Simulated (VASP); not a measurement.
Runs of VASP 6.6.1 on ZnAu. The structure is that of space group Pm-3m (No. 221), or close to it. The cells are those of the table. 

| task | cell | k mesh | cutoff (eV) | gap on the mesh (eV) | pressure (GPa) | relaxed volume (Å³/atom) |
| --- | --- | --- | --- | --- | --- | --- |
| relaxation of cell and atoms | relaxed from a = 3.150 Å, 2 atoms | 6 × 6 × 6 | 600 | none | 0.0 | 16.24 |
| single point | a = 3.187 Å, 2 atoms | 18 × 18 × 18 | 520 | none | 0.1 | - |
| relaxation of cell and atoms | relaxed from a = 3.191 Å, 2 atoms | 18 × 18 × 18 | 600 | none | 0.0 | (a) |
| single point | a = 3.191 Å, 2 atoms | 6 × 6 × 6 | 520 | none | -0.1 | - |
| single point | a = 3.150 Å, 2 atoms | 6 × 6 × 6 | 520 | none | 4.7 | - |
| single point | a = 3.141, b = 3.141, c = 3.281 Å, 2 atoms | 20 × 20 × 14 | 520 | none | 0.1 | - |

Alike in all rows: level PBE; potentials or basis VASP PAW PBE potentials, release 64 (Zn, Au); no spin polarisation; smearing gaussian 0.1 eV.

**Question.** Fill in the values left out.

**Answer.** (a) 16.20.

Caveats: spin-orbit coupling is left out, which moves the levels of the heavy elements; the cell stands under pressure (at least some runs).

A k mesh can miss the band edges, and the runs leave out spin-orbit coupling on Au.

A gap of «none» marks levels without a gap at the run's occupations.

Wall time of the runs with 2 atoms in the input: PBE single point (4 runs), 13 s to 1.9 min each; PBE cell relaxation (2 runs), 50 s to 2 min each. They ran on one MPI rank of Intel Xeon 6975P-C (Granite Rapids) or virtual AMD Turin. Launch command: `mpirun -np 1 vasp_std > vasp.out`. The times give a sense of scale, and aren't a controlled comparison. The hosts were shared with other jobs.
